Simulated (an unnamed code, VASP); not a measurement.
## Pt: VASP beside the unnamed code

```xyz
1
Lattice="0.0000 1.9474 1.9474 1.9474 0.0000 1.9474 1.9474 1.9474 0.0000" Properties=species:S:1:pos:R:3 pbc="T T T"
Pt    0.0000    0.0000    0.0000
```

Alike in both runs: task single point; functional LDA; k mesh 14 × 14 × 14; occupations fermi-dirac, width 0.03 eV; no spin polarisation.

```csv
,VASP,unnamed code
version,VASP 6.6.1,unnamed code
potentials or method,"VASP PAW LDA potentials, release 64 (Pt), cutoff 520 eV","plane waves (420 eV) with PAW, scalar-relativistic"
valence electrons in the cell,10,18
```

The unnamed code gave:

| Item | Value |
| --- | --- |
| pressure (GPa) | -0.4 |

Question: Which values does VASP return?

Answer: Pressure (GPa): 0.3.

LDA's correlation is that of Perdew and Zunger in VASP and of Perdew and Wang (1992) in the unnamed code. VASP's potentials hold 10 valence electrons a cell and the unnamed code's 18, so a difference there can come from the potentials and not from the codes.

Spin-orbit coupling is off throughout.

Time and hardware:

- unnamed code: 0.63 s of wall time on 2 threads of an Arm Neoverse V2, started by `dft run input.yaml --threads 2 --pin off --max-ram 5120MiB --backend cpu --events-out ev --progress --plain --runs-dir out`.

Each run was timed once on a shared host, so it is rough. A time includes anything else that the run computed. The unnamed code was a development build.
